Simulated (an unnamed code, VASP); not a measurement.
## One calculation of ZnSiP2, two programs

```
Zn Si P
1.0
    -2.70891    2.70891    5.26882
     2.70891   -2.70891    5.26882
     2.70891    2.70891   -5.26882
Zn Si P
2 2 4
Direct
  0.00000 0.00000 0.00000
  0.75000 0.25000 0.50000
  0.50000 0.50000 0.00000
  0.25000 0.75000 0.50000
  0.37500 0.39225 0.51725
  0.87500 0.85775 0.48275
  0.60775 0.12500 0.98275
  0.14225 0.62500 0.01725
```

Alike in both runs: functional PBE; k mesh 8 × 8 × 8; occupations gaussian, width 0.02 eV; no spin polarisation.

The unnamed code relaxed the structure, and its values are those at the end. VASP's run is a single point on that final structure, the one shown.

|  | VASP | unnamed code |
| --- | --- | --- |
| version | VASP 6.6.1 | unnamed code |
| potentials or method | VASP PAW PBE potentials, release 64 (Zn, Si, P) | scalar-relativistic, plane waves, PAW |
| plane-wave cutoff (eV) | 500 | 420 |
| valence electrons in the cell | 52 | 52 |

The unnamed code gave:

- gap on the k mesh at the Fermi level (eV): 1.36
- least direct gap on the mesh (eV): 1.36
- pressure (GPa): 0.0
- rms of the force components (eV/Å): 0.001

Q: Which values does VASP return?

A: gap on the k mesh at the Fermi level (eV): 1.36; least direct gap on the mesh (eV): 1.36; pressure (GPa): 0.0; rms of the force components (eV/Å): 0.013.

With one functional, cell and mesh, what is left measures potentials, basis and numerics.

Cost of the runs:

- unnamed code: 10 s of wall time on 4 threads of an AMD EPYC 9R45 (Zen 5), started by `dft run input.yaml --threads 4 --pin off --max-ram 8192MiB --backend cpu --events-out ev --progress --plain --runs-dir out`.

Each run was timed once on a host shared with other jobs, which can slow it. The unnamed code's time covers its whole relaxation, of 4 steps. The unnamed code was a development build. These times show the scale of the cost.
